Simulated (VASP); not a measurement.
# Fe (Pm-3m) in VASP: notebook, part 2 of 2

VASP 6.6.1. The steps go on from the part before.

## 5. Single point, PBEsol (volume scaled by 1.08)

Contents of INCAR:

```
SYSTEM = Fe
ALGO = Normal ; EDIFF = 1E-6
ENCUT = 520 ; GGA = PS
ISIF = 2 ; ISMEAR = -1
LASPH = .TRUE. ; LCHARG = .FALSE.
LREAL = .FALSE. ; LWAVE = .FALSE.
NBANDS = 10 ; NELM = 80
PREC = Accurate ; SIGMA = 0.1
```

Contents of KPOINTS:

```
k-points
0
G
  16 16 16
  0 0 0
```

Contents of POSCAR:

```
Fe
1.0
    2.2947961631      0.0000000000      0.0000000000
    0.0000000000      2.2947961631      0.0000000000
    0.0000000000      0.0000000000      2.2947961631
Fe
1
Direct
    0.0000000000      0.0000000000      0.0000000000
```

Potentials or basis: VASP PAW PBE potentials, release 64 (Fe).

Run with:

```
$ cat potpaw_PBE.64/Fe/POTCAR > POTCAR
$ mpirun -np 1 vasp_std > vasp.out
```

OUTCAR:

```text
SYSTEM = Fe
   EDIFF = 1E-6
   ENCUT = 520
   GGA = PS
   ISIF = 2
   ISMEAR = -1
   LASPH = .TRUE.
   LREAL = .FALSE.
   NELM = 80
   PREC = Accurate

 ion  position               nearest neighbor table
   1  0.000  0.000  0.000-

  LATTYP: Found a simple cubic cell.
 ALAT       =     2.2947961631

  Lattice vectors:

 A1 = (   2.2947961631,   0.0000000000,   0.0000000000)
 A2 = (   0.0000000000,   2.2947961631,   0.0000000000)
 A3 = (   0.0000000000,   0.0000000000,   2.2947961631)

Analysis of symmetry for initial positions (statically):
=====================================================================
 Subroutine PRICEL returns:
 Original cell was already a primitive cell.

 Routine SETGRP: Setting up the symmetry group for a
 simple cubic supercell.

 Subroutine GETGRP returns: Found 48 space group operations
 (whereof 48 operations were pure point group operations)
 out of a pool of 48 trial point group operations.

The static configuration has the point symmetry O_h .

Analysis of symmetry for dynamics (positions and initial velocities):
=====================================================================
 Subroutine PRICEL returns:
 Original cell was already a primitive cell.

 Routine SETGRP: Setting up the symmetry group for a
 simple cubic supercell.

 Subroutine GETGRP returns: Found 48 space group operations
 (whereof 48 operations were pure point group operations)
 out of a pool of 48 trial point group operations.

The dynamic configuration has the point symmetry O_h .

 Subroutine INISYM returns: Found 48 space group operations
 (whereof 48 operations are pure point group operations),
 and found     1 'primitive' translations

----------------------------------------------------------------------------------------

                                     Primitive cell

[... 104 lines left out ...]
   EFERMI_NEDOS =   21; number of points for ismear=-14 and -15
   IALGO  =     38    algorithm
   IMIX   =      4    mixing-type and parameters
     AMIX     =   0.40;   BMIX     =  1.00
     AMIX_MAG =   1.60;   BMIX_MAG =  1.00
  volume/ion in A,a.u.               =      12.08        81.55
  Fermi-wavevector in a.u.,A,eV,Ry     =   1.426792  2.696246 27.697868  2.035736
  Thomas-Fermi vector in A             =   2.547031
   LORBIT       =      0    0 simple, 1 ext, 2 COOP (PROOUT), +10 PAW based schemes
   GGA     = PS    functional components
   LHFCALC =     F    Hartree Fock is set to
   AEXX    =    0.0000 exact exchange contribution
   IVDW    =     0    specifies the selected vdW correction
   LEPSILON=     F    determine dielectric tensor
   LRPA    =     F    only Hartree local field effects (RPA)
 non-spin polarized calculation
  energy-cutoff  :      520.00
  volume of cell :       12.08
 maximum number of plane-waves:       341
 NGX is ok and might be reduce to    18
   NGX =  9   NGY =  9   NGZ =  9

 number of electron       7.9999993 magnetization

 Free energy of the ion-electron system (eV)
  ---------------------------------------------------
  ext. energy  EPLUGINS =         0.00000000
  ---------------------------------------------------
  free energy    TOTEN  =        -7.85483360 eV

  energy without entropy =       -7.77371531  energy(sigma->0) =       -7.81427445

 E-fermi :   5.2558     XC(G=0): -12.8674

 val. band max:        5.2486532689   @ k =   0.5000   0.0625   0.0000
 cond. band min:       5.2568004145   @ k =   0.3125   0.2500   0.1250
 fundamental gap:      0.0081471456
 Fermi energy:         5.2557827782

 k-point     1 :       0.0000    0.0000    0.0000
  band No.  band energies     occupation
      1      -2.8547      2.00000
      2       1.6483      2.00000
      3       1.6483      2.00000
      4       6.1831      0.00019
      5       6.1831      0.00019
      6       6.1832      0.00019
      7      25.4594      0.00000
      8      25.4594      0.00000
      9      25.4594      0.00000
     10      29.4741      0.00000
[... 287 lines left out ...]
 k-point    24 :       0.5000    0.1250    0.0000
  band No.  band energies     occupation
      1       1.8549      2.00000
      2       2.5883      2.00000
      3       2.8982      2.00000
      4       4.7219      1.99044
      5       6.0809      0.00052
      6       6.1084      0.00040
      7      10.7798      0.00000
      8      26.7154      0.00000
      9      29.8464      0.00000
     10      31.2562      0.00000

 [... further k-points ...]
[... 5 lines left out ...]
  --------------------------------------------------------------------------------------
  -------------------------------------------------------------------------------------
  Total       -1.1663315     -1.1663315     -1.1663315      0.0000000      0.0000000     -0.0000000
  in kB     -154.6323031   -154.6323031   -154.6323031      0.0000000      0.0000000     -0.0000000
  external PRESSURE =    -154.6323031 kB  Pullay stress =       0.0000000 kB

 VOLUME and BASIS-vectors are now :
 -----------------------------------------------------------------------------
  energy-cutoff  :      520.00
  volume of cell :       12.08
      direct lattice vectors                 reciprocal lattice vectors
     2.294796163  0.000000000  0.000000000     0.435768552  0.000000000  0.000000000
     0.000000000  2.294796163  0.000000000     0.000000000  0.435768552  0.000000000
     0.000000000  0.000000000  2.294796163     0.000000000  0.000000000  0.435768552

 POSITION                                       TOTAL-FORCE (eV/Angst)
 -----------------------------------------------------------------------------------
      0.00000      0.00000      0.00000         0.000000      0.000000      0.000000
 -----------------------------------------------------------------------------------
    total drift:                               -0.000000      0.000000     -0.000000

  FREE ENERGIE OF THE ION-ELECTRON SYSTEM (eV)
  ---------------------------------------------------
  free  energy   TOTEN  =        -7.8548335985 eV

  energy  without entropy=       -7.7737153089  energy(sigma->0) =       -7.81427445
```

OSZICAR:

```text
N       E                     dE             d eps       ncg     rms          rms(c)
DAV:   1     0.177008898152E+02    0.17701E+02   -0.43597E+03  3446   0.101E+03
DAV:   2    -0.855667792200E+01   -0.26258E+02   -0.25075E+02  3326   0.130E+02
DAV:   3    -0.907268002459E+01   -0.51600E+00   -0.51333E+00  3814   0.233E+01
DAV:   4    -0.907499849879E+01   -0.23185E-02   -0.23181E-02  3698   0.144E+00
DAV:   5    -0.907501790156E+01   -0.19403E-04   -0.19402E-04  3692   0.126E-01    0.102E+01
DAV:   6    -0.801373535707E+01    0.10613E+01   -0.12463E+01  3608   0.516E+01    0.258E+00
DAV:   7    -0.786743666770E+01    0.14630E+00   -0.10656E+00  3636   0.149E+01    0.755E-01
DAV:   8    -0.785761376021E+01    0.98229E-02   -0.86341E-03  4882   0.786E-01    0.324E-01
DAV:   9    -0.785483296153E+01    0.27808E-02   -0.26151E-03  4472   0.299E-01    0.460E-02
DAV:  10    -0.785483820824E+01   -0.52467E-05   -0.14445E-05  3748   0.499E-02    0.172E-02
DAV:  11    -0.785483365629E+01    0.45519E-05   -0.88967E-07  2306   0.873E-03    0.843E-04
DAV:  12    -0.785483359855E+01    0.57747E-07   -0.36134E-08  1782   0.170E-03
   1 F= -.78548336E+01 E0= -.78142745E+01  d E =-.811183E-01
```

stdout:

```text
POSCAR found type information on POSCAR Fe
 POSCAR found :  1 types and       1 ions
 scaLAPACK will be used
 -----------------------------------------------------------------------------
|                                                                             |
|                                                                             |
|     You enforced a specific xc type in the INCAR file but a different       |
|     I HOPE YOU KNOW WHAT YOU ARE DOING!                                     |
|                                                                             |
 -----------------------------------------------------------------------------

 LDA part: xc-table for (Slater+PW92), standard interpolation
 POSCAR, INCAR and KPOINTS ok, starting setup
 FFT: planning ... GRIDC
 FFT: planning ... GRID_SOFT
 FFT: planning ... GRID
 WAVECAR not read
 entering main loop
```

Wall time 11 s (1 thread of Intel Xeon 6975P-C, shared host); peak memory 0.13 GiB.

Results:

```
Free energy            : -7.8548 eV
Pressure               : -15.5 GPa
Band gap on the k mesh : zero (band 4 reaches 7.31 eV, above the bottom of band 5 at 4.63 eV)
```

Levels at points of the mesh, in eV from the Fermi level:
| k point | band 2 | band 3 | band 4 | band 5 | band 6 | band 7 |
| --- | --- | --- | --- | --- | --- | --- |
| (0.00, 0.00, 0.00) | -3.61 | -3.61 | 0.93 | 0.93 | 0.93 | 20.20 |
| (0.50, 0.00, 0.00) | -3.00 | -1.16 | -0.58 | -0.58 | 1.06 | 5.50 |
| (0.50, 0.50, 0.00) | -2.46 | -0.26 | -0.26 | 1.97 | 5.65 | 5.65 |
| (0.50, 0.50, 0.50) | -3.29 | -3.29 | 2.05 | 2.05 | 12.85 | 13.13 |

Caveat: the PAW data sets were made with another functional, which shifts forces and pressure a little; the run has no spin polarisation. Spin polarisation is off, so any magnetic state and its effect on volume and gap are missing.

## 6. Single point, PBEsol (volume scaled by 1.12)

Contents of INCAR:

```
  ALGO = Normal
  EDIFF = 1E-6
  ENCUT = 520
  GGA = PS
  ISIF = 2
  ISMEAR = -1
  LASPH = True
  LCHARG = False
  LREAL = False
  LWAVE = False
  NBANDS = 10
  NELM = 100
  PREC = Accurate
  SIGMA = 0.1
```

Contents of KPOINTS:

```
k-points
0
Gamma
  16 16 16
```

Contents of POSCAR:

```
Fe
1.0
    2.3227842406      0.0000000000      0.0000000000
    0.0000000000      2.3227842406      0.0000000000
    0.0000000000      0.0000000000      2.3227842406
Fe
1
Direct
    0.0000000000      0.0000000000      0.0000000000
```

Potentials or basis: VASP PAW PBE potentials, release 64 (Fe).

Run with:

```
$ cat potpaw_PBE.64/Fe/POTCAR > POTCAR
$ mpirun -np 1 vasp_std > vasp.out
```

It took 11 s on 1 thread of Intel Xeon 6975P-C, shared host; peak memory 0.13 GiB.

Results (log left out):

```yaml
Free_energy: -7.8041 eV
Pressure: -20.7 GPa
Band_gap_on_the_k_mesh: zero (band 4 reaches 6.84 eV, above the bottom of band 5 at 4.31 eV)
```

Levels at points of the mesh, in eV from the Fermi level:
```
           k point  band 2  band 3  band 4  band 5  band 6  band 7
(0.00, 0.00, 0.00)   -3.43   -3.43    0.88    0.88    0.88   19.75
(0.50, 0.00, 0.00)   -2.85   -1.08   -0.54   -0.54    1.01    5.25
(0.50, 0.50, 0.00)   -2.36   -0.25   -0.25    1.87    5.51    5.51
(0.50, 0.50, 0.50)   -3.11   -3.11    1.95    1.95   12.71   12.71
```

Caveat: the PAW data sets were made with another functional, which shifts forces and pressure a little; the run has no spin polarisation.

## 7. Overview

```csv
cell,gap on the mesh (eV),pressure (GPa)
"a = 2.206 Å, 1 atom",none,9.5
"a = 2.237 Å, 1 atom",none,-0.7
"a = 2.266 Å, 1 atom",none,-8.9
"a = 2.295 Å, 1 atom",none,-15.5
"a = 2.323 Å, 1 atom",none,-20.7
```

Alike in all rows: task single point; level PBEsol; potentials or basis VASP PAW PBE potentials, release 64 (Fe); no spin polarisation; k mesh 16 × 16 × 16; cutoff (eV) 520; smearing fermi-dirac 0.1 eV.

Caveats: the PAW data sets were made with another functional, which shifts forces and pressure a little; the run has no spin polarisation.

Total energies depend on the potentials used, so only differences within one code and one set of settings carry meaning.
